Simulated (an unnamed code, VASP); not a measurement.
One calculation of Ba, two programs

Contents of INCAR:

```
SYSTEM = Ba
  PREC = Accurate
  ENCUT = 520
  EDIFF = 1E-6
  ISMEAR = -1
  SIGMA = 0.1
  LREAL = .FALSE.
  LASPH = .TRUE.
  NELM = 60
  ALGO = Normal
  ISIF = 2
  LWAVE = .FALSE.
  LCHARG = .TRUE.
  GGA = PE
  LELF = .TRUE.
  LVHAR = .TRUE.
  NBANDS = 11
```

File KPOINTS:

```
regular mesh
0
G
  14 14 14
  0 0 0
```

Contents of POSCAR:

```
Ba
1.0
    0.0000000000      3.2601532083      3.2601532083
    3.2601532083      0.0000000000      3.2601532083
    3.2601532083      3.2601532083      0.0000000000
Ba
1
Direct
    0.0000000000      0.0000000000      0.0000000000
```

Input for the unnamed code:

```yaml
crystal:
  lattice:
    - [0.0, 3.2601532083, 3.2601532083]
    - [3.2601532083, 0.0, 3.2601532083]
    - [3.2601532083, 3.2601532083, 0.0]
  atoms:
    - { symbol: Ba, position: [0.0, 0.0, 0.0] }
hamiltonian:
  xc: pbe
  pseudopotentials:
    kind: paw
    paw:
      Ba: "pseudopotentials/Ba.paw"
basis:
  ecutwfc: 420
  fft_grid_basis: typed
kpoints:
  mp_grid: { grid: [14, 14, 14], shift: [0, 0, 0] }
magnetization:
  spin_polarized: false
scf:
  occupations: { method: fermi_dirac, width: 0.1 }
output:
  stress: true
```

Alike in both runs: task single point; functional PBE; k mesh 14 × 14 × 14; occupations fermi-dirac, width 0.1 eV; no spin polarisation.

```csv
,VASP,unnamed code
version,VASP 6.6.1,unnamed code
potentials or method,"VASP PAW PBE potentials, release 64 (Ba_sv)","plane waves (420 eV) with PAW, scalar-relativistic"
plane-wave cutoff (eV),520,420
valence electrons in the cell,10,10
```

|  | VASP | unnamed code | unnamed code less VASP |
| --- | --- | --- | --- |
| pressure (GPa) | -0.5 | -0.6 | -0.03 |

Neither program's run includes spin-orbit coupling.
